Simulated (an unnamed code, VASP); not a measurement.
One calculation of RbCl, two programs

```
Rb Cl
1.0
     0.00000    3.25203    3.25203
     3.25203    0.00000    3.25203
     3.25203    3.25203    0.00000
Rb Cl
1 1
Direct
  0.00000 0.00000 0.00000
  0.50000 0.50000 0.50000
```

Change from the starting cell: volume scaled by 0.98.

Alike in both runs: task single point; functional LDA; k mesh 7 × 7 × 7; occupations fermi-dirac, width 0.05 eV; no spin polarisation.

```csv
,VASP,unnamed code
version,VASP 6.6.1,unnamed code
potentials or method,"VASP PAW LDA potentials, release 64 (Rb_sv, Cl), cutoff 500 eV","all-electron LAPW, scalar-relativistic"
```

|  | VASP | unnamed code | unnamed code less VASP |
| --- | --- | --- | --- |
| gap on the k mesh at the Fermi level (eV) | 4.66 | 4.66 | -0.006 |
| least direct gap on the mesh (eV) | 4.66 | 4.66 | -0.006 |
| pressure (GPa) | -1.1 | -1.1 | -0.02 |

LDA's correlation is that of Perdew and Zunger in VASP and of Perdew and Wang (1992) in the unnamed code. The unnamed code ran all-electron here, and VASP with PAW potentials.

Time and hardware:

|  | VASP | unnamed code |
| --- | --- | --- |
| wall time | not given | 2.3 s |
| run on | 1 core | 1 thread |
| processor | Intel Xeon 6975P-C (Granite Rapids) | Intel Xeon Platinum 8488C (Sapphire Rapids) |
| launch command | `mpirun -np 1 vasp_std > vasp.out` | `dft run input.yaml --threads 1 --pin off --max-ram 3072MiB --backend cpu --events-out ev --progress --plain --runs-dir out` |

Each time is that of a single run on a shared host, so it is rough. A time includes anything else that the run computed. The unnamed code was a development build.
